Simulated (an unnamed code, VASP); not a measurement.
## YN2: VASP beside the unnamed code

```xyz
3
Lattice="3.4509 0.0000 0.0000 -1.7254 2.9885 0.0000 0.0000 0.0000 3.1854" Properties=species:S:1:pos:R:3 pbc="T T T"
Y     0.0000    0.0000    0.0000
N     0.0000    2.0724    1.5927
N     1.7254    0.9962    1.5927
```

Alike in both runs: task single point; functional PBEsol; k mesh 10 × 10 × 10; occupations gaussian, width 0.05 eV; no spin polarisation.

```csv
,VASP,unnamed code
version,VASP 6.6.1,unnamed code
potentials or method,"VASP PAW PBE potentials, release 64 (Y_sv, N), cutoff 520 eV","scalar-relativistic, plane waves, PAW"
valence electrons in the cell,21,21
```

|  | VASP | unnamed code | unnamed code less VASP |
| --- | --- | --- | --- |
| gap on the k mesh at the Fermi level (eV) | none | none | - |
| pressure (GPa) | 0.2 | 0.3 | +0.05 |
| traceless stress, the component that is largest in VASP (GPa) | -4.05 | -4.15 | -0.096 |
| rms of the force components (eV/Å) | 0.756 | 0.764 | +0.0075 |

VASP's potentials were made for PBE, not for PBEsol. Atom by atom the forces differ by 0.008 eV/Å (rms over components). A gap of «none» marks a metal or a gap that the smearing closes. With one functional, cell and mesh, what is left measures potentials, basis and numerics.
